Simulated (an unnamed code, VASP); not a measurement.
# AlAs in VASP and in the unnamed code

```
Al As
1.0
     0.00000    2.88480    2.88480
     2.88480    0.00000    2.88480
     2.88480    2.88480    0.00000
Al As
1 1
Direct
  0.00000 0.00000 0.00000
  0.75000 0.75000 0.75000
```

Change from the starting cell: mode 4 frozen in at +0.000 Å, equal normal strain along x, y and z +0.0250.

Alike in both runs: task single point; functional LDA; k mesh 8 × 8 × 8; occupations gaussian, width 0.05 eV; no spin polarisation.

```csv
,VASP,unnamed code
version,VASP 6.6.1,unnamed code
potentials or method,"VASP PAW LDA potentials, release 64 (Al, As), cutoff 500 eV","scalar-relativistic, plane waves, PAW"
valence electrons in the cell,8,18
```

|  | VASP | unnamed code | unnamed code less VASP |
| --- | --- | --- | --- |
| gap on the k mesh at the Fermi level (eV) | 1.43 | 1.41 | -0.017 |
| least direct gap on the mesh (eV) | 1.44 | 1.41 | -0.031 |
| pressure (GPa) | -4.5 | -4.8 | -0.25 |

LDA's correlation is that of Perdew and Zunger in VASP and of Perdew and Wang (1992) in the unnamed code. VASP's potentials hold 8 valence electrons a cell and the unnamed code's 18, so a difference there can come from the potentials and not from the codes.

Run times:

- unnamed code: 3.9 s of wall time on 1 thread of an Arm Neoverse N1, started by `dft run input.yaml --threads 1 --pin off --max-ram 2048MiB --backend cpu --events-out ev --progress --plain --runs-dir out`.

Each time is that of a single run on a host shared with other jobs, which can slow it. A run may also have computed things that aren't shown. The unnamed code was a development build.
